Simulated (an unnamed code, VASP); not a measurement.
SrTe: VASP beside the unnamed code

```xyz
2
Lattice="4.0879 0.0000 0.0000 0.0000 4.0879 0.0000 0.0000 0.0000 4.0879" Properties=species:S:1:pos:R:3 pbc="T T T"
Sr    0.0261   -0.0475    0.0718
Te    2.0440    2.0440    2.0440
```

Change from the starting cell: one atom moved.

Alike in both runs: task single point; functional PBEsol; k mesh 10 × 10 × 10; occupations gaussian, width 0.05 eV; no spin polarisation.

|  | VASP | unnamed code |
| --- | --- | --- |
| version | VASP 6.6.1 | unnamed code |
| potentials or method | VASP PAW PBE potentials, release 64 (Sr_sv, Te), cutoff 520 eV | scalar-relativistic, plane waves, PAW |
| valence electrons in the cell | 16 | 26 |

```tsv
	VASP	unnamed code	unnamed code less VASP
gap on the k mesh at the Fermi level (eV)	0.40	0.42	+0.022
least direct gap on the mesh (eV)	0.40	0.42	+0.022
pressure (GPa)	-1.7	-1.8	-0.14
traceless stress, the component that is largest in VASP (GPa)	-0.06	-0.06	+0.001
rms of the force components (eV/Å)	0.043	0.041	-0.0015
```

VASP's potentials were made for PBE, not for PBEsol. Atom by atom the forces differ by 0.001 eV/Å (rms over components). VASP's potentials hold 16 valence electrons a cell and the unnamed code's 26, so a difference there can come from the potentials and not from the codes.

Neither program's run includes spin-orbit coupling.

Cost of the runs:

- unnamed code: 126 s of wall time on 1 thread (processor not recorded), started by `dft run input.yaml --threads 1 --pin off --max-ram 1331MiB --backend cpu --events-out ev --progress --plain --runs-dir out`.

Each time is that of a single run on a shared host, so it is rough. A run may also have computed things that aren't shown. The unnamed code was a development build. These times show the scale of the cost.
